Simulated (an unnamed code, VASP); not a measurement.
Si in VASP and in the unnamed code

```
Si
1.0
    -2.38242    2.38242    1.37056
     2.38242   -2.38242    1.37056
     2.38242    2.38242   -1.37056
Si
2
Direct
  0.25000 0.75000 0.50000
  0.50000 0.50000 0.00000
```

Change from the starting cell: strain +0.000 along x and y, +0.050 along z, atoms carried along.

Alike in both runs: task single point; functional LDA; k mesh 26 × 26 × 26; occupations gaussian, width 0.15 eV; no spin polarisation.

```csv
,VASP,unnamed code
version,VASP 6.6.1,unnamed code
potentials or method,"VASP PAW LDA potentials, release 64 (Si)","scalar-relativistic, plane waves, PAW"
plane-wave cutoff (eV),520,420
valence electrons in the cell,8,8
```

VASP gave:

| Item | Value |
| --- | --- |
| gap on the k mesh at the Fermi level (eV) | none |
| pressure (GPa) | -4.5 |
| traceless stress, the component that is largest in VASP (GPa) | -2.02 |

Problem. Which values does the unnamed code return?

Solution. gap on the k mesh at the Fermi level (eV): none; pressure (GPa): -4.6; traceless stress, the component that is largest in VASP (GPa): -2.01.

LDA's correlation is that of Perdew and Zunger in VASP and of Perdew and Wang (1992) in the unnamed code. A gap of «none» marks a metal or a gap that the smearing closes.

Run times:

|  | VASP | unnamed code |
| --- | --- | --- |
| wall time | not given | 9.4 s |
| run on | 1 core | 2 threads |
| processor | Intel Xeon 6975P-C (Granite Rapids) | virtual AMD Turin (Zen 5) |
| launch command | `mpirun -np 1 vasp_std > vasp.out` | `dft run input.yaml --threads 2 --pin off --max-ram 5120MiB --backend cpu --events-out ev --progress --plain --runs-dir out` |

Each time is that of a single run on a host shared with other jobs, which can slow it. A time includes anything else that the run computed. The unnamed code was a development build.
